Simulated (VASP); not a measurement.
Write the native input for VASP 6.6.1 that does the following.

```
Task                   : single point
Functional             : LDA
Potentials or basis    : VASP PAW LDA potentials, release 64 (Ge_d, Si)
Cutoff                 : 410 eV
k mesh                 : 4 × 4 × 4, shifted
Occupations            : gaussian, width 0.01 eV
Spin                   : no spin polarisation
Dipole correction      : no
Further INCAR settings : ALGO = Normal; EDIFF = 1e-06; NBANDS = 51; ISYM = 0
```

The structure of Si15Ge (a cell with a defect) lies in POSCAR:

```
Si15Ge
1.0
   -0.0032728685      5.4118780289      5.4118780289
    5.4118780289     -0.0032728685      5.4118780289
    5.4118780289      5.4118780289     -0.0032728685
Ge Si
1 15
Direct
   -0.0000083926     -0.0000083926     -0.0000083926
   -0.0000528788     -0.0000528788      0.5000046521
   -0.0000528788      0.5000046521     -0.0000528788
   -0.0000267447      0.4999620513      0.4999620513
    0.1263210942      0.1263210942      0.1263210942
    0.1262746472      0.1262746472      0.6212717948
    0.1262746472      0.6212717948      0.1262746472
    0.1251954053      0.6249612564      0.6249612564
    0.5000046521     -0.0000528788     -0.0000528788
    0.4999620513     -0.0000267447      0.4999620513
    0.4999620513      0.4999620513     -0.0000267447
    0.4999735893      0.4999735893      0.4999735893
    0.6212717948      0.1262746472      0.1262746472
    0.6249612564      0.1251954053      0.6249612564
    0.6249612564      0.6249612564      0.1251954053
    0.6249784492      0.6249784492      0.6249784492
```

These files were run (other wordings do the same):

INCAR

```
SYSTEM = Si15Ge
PREC = Accurate
ENCUT = 410
EDIFF = 1E-6
ISMEAR = 0
SIGMA = 0.01
LREAL = .FALSE.
LASPH = .TRUE.
NELM = 120
ALGO = Normal
ISIF = 2
LWAVE = .FALSE.
LCHARG = .TRUE.
LELF = .TRUE.
LVHAR = .TRUE.
ISYM = 0
NBANDS = 51
GGA_COMPAT = .FALSE.
```

KPOINTS

```
Automatic mesh
0
Gamma
  4 4 4
  0.5 0.5 0.5
```

Potentials or basis: VASP PAW LDA potentials, release 64 (Ge_d, Si).

The run is started by

```sh
$ cat potpaw_LDA.64/Ge_d/POTCAR potpaw_LDA.64/Si/POTCAR > POTCAR
$ mpirun -np 1 vasp_std > vasp.out
```

Results of the run:

The pressure is 0.0 GPa and the largest force is 0.004 eV/Å. The band gap on the k mesh is 0.58 eV.

It took 19 min on 1 thread of Oxide Virtual Turin-like Processor, with other jobs on the host, peak memory 0.43 GiB.
